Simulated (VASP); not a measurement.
Write the native input for VASP 6.6.1 that does the following.

```yaml
Task: single point
Functional: PBE
Potentials_or_basis: VASP PAW PBE potentials, release 64 (Hf_pv, Nb_sv, O)
Cutoff: 600 eV
k_mesh: 5 × 5 × 2
Occupations: gaussian, width 0.2 eV
Spin: no spin polarisation
Dipole_correction: no
Further_INCAR_settings: ALGO = Normal; EDIFF = 1e-06; NBANDS = 42
```

The structure of HfNb3O3 lies in POSCAR:

```
HfNb3O3
1.0
    3.1065549370      0.0000000000      0.0000000000
    0.0000000000      3.1065549370      0.0000000000
    0.0000000000      0.0000000000      9.1994924894
Hf Nb O
1 3 3
Direct
    0.0000000000      0.0000000000      0.5000000000
    0.5000000000      0.5000000000      0.2598530064
    0.5000000000      0.5000000000      0.7401469936
    0.0000000000      0.0000000000      0.0000000000
    0.0000000000      0.0000000000      0.2477329558
    0.0000000000      0.0000000000      0.7522670442
    0.5000000000      0.5000000000      0.0000000000
```

The cell was generated, and may not be a known phase.

One way to write it, as run:

INCAR

```
SYSTEM = HfNb3O3
  ALGO = Normal
  EDIFF = 1E-6
  ENCUT = 600
  GGA = PE
  GGA_COMPAT = .False.
  ISIF = 2
  ISMEAR = 0
  LASPH = .True.
  LCHARG = .False.
  LREAL = .False.
  LWAVE = .False.
  NBANDS = 42
  NELM = 120
  PREC = Accurate
  SIGMA = 0.2
```

KPOINTS

```
k-points
0
Gamma
  5 5 2
  0 0 0
```

Potentials or basis: VASP PAW PBE potentials, release 64 (Hf_pv, Nb_sv, O).

Run with:

```console
$ cat potpaw_PBE.64/Hf_pv/POTCAR potpaw_PBE.64/Nb_sv/POTCAR potpaw_PBE.64/O/POTCAR > POTCAR
$ mpirun -np 1 vasp_std > vasp.out
```

Results of the run:

The pressure is -0.3 GPa. The largest force is 0.052 eV/Å and the band gap on the k mesh is zero (an odd number of electrons rules out a gap without spin polarisation).

Caveat: the k points lie up to 0.40 Å⁻¹ apart, too coarse for converged energies and pressures of a metal; spin-orbit coupling is left out, which moves the levels of the heavy elements; an odd number of electrons without spin polarisation forces a metal; a magnetic or distorted state may lie lower.

It took 73 s on 1 thread of Intel Xeon 8481C, on a shared host, peak memory 0.26 GiB.
